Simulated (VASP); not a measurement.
Wanted: the native input for a VASP 6.6.1 run.

```yaml
Task: single point
Functional: PBE
Potentials_or_basis: VASP PAW PBE potentials, release 64 (Be, Te)
Cutoff: 600 eV
k_mesh: 4 × 4 × 4
Occupations: gaussian, width 0.2 eV
Spin: no spin polarisation
Dipole_correction: no
Further_INCAR_settings: ALGO = Normal; EDIFF = 1e-06; NBANDS = 20
```

The structure of Be7Te lies in POSCAR:

```
Be7Te
1.0
   -3.9967063675      3.9967063675      2.1417692358
    3.9967063675     -3.9967063675      2.1417692358
    3.9967063675      3.9967063675     -2.1417692358
Be Te
7 1
Direct
    0.0000000000      0.2504395023      0.2504395023
    0.0000000000      0.7495604977      0.7495604977
    0.2504395023      0.0000000000      0.2504395023
    0.7495604977      0.0000000000      0.7495604977
    0.5000000000      0.0000000000      0.5000000000
    0.0000000000      0.5000000000      0.5000000000
    0.0000000000      0.0000000000      0.0000000000
    0.5000000000      0.5000000000      0.0000000000
```

The cell was generated, and may not be a known phase.

The input as run:

INCAR

```
SYSTEM = Be7Te
ALGO     = Normal         ! electronic algorithm
EDIFF    = 1E-6           ! SCF threshold, eV
ENCUT    = 600            ! plane-wave cutoff, eV
GGA      = PE             ! functional
GGA_COMPAT= .FALSE.      
ISIF     = 2              ! what is computed and relaxed
ISMEAR   = 0              ! smearing method
LASPH    = .TRUE.         ! aspherical terms in the spheres
LCHARG   = .TRUE.         ! write CHGCAR
LELF     = .TRUE.         ! ELF
LREAL    = .FALSE.        ! projectors in reciprocal space
LVHAR    = .TRUE.       
LWAVE    = .FALSE.        ! write WAVECAR
NBANDS   = 20             ! bands
NELM     = 120            ! most SCF steps
PREC     = Accurate       ! precision mode
SIGMA    = 0.2            ! smearing width, eV
```

KPOINTS

```
k-points
0
G
  4 4 4
  0 0 0
```

Potentials or basis: VASP PAW PBE potentials, release 64 (Be, Te).

Command:

```bash
$ cat potpaw_PBE.64/Be/POTCAR potpaw_PBE.64/Te/POTCAR > POTCAR
$ mpirun -np 1 vasp_std > vasp.out
```

Results of the run:

```
Pressure               : 0.0 GPa
Largest force          : 0.022 eV/Å
Band gap on the k mesh : zero (bands 10 and 11 overlap by 2.44 eV)
```

Caveat: the k points lie up to 0.42 Å⁻¹ apart, too coarse for converged energies and pressures of a metal; spin-orbit coupling is left out, which moves the levels of the heavy elements.

It took 55 s on 1 thread of Intel Xeon 8481C, with other jobs on the host, peak memory 0.32 GiB.
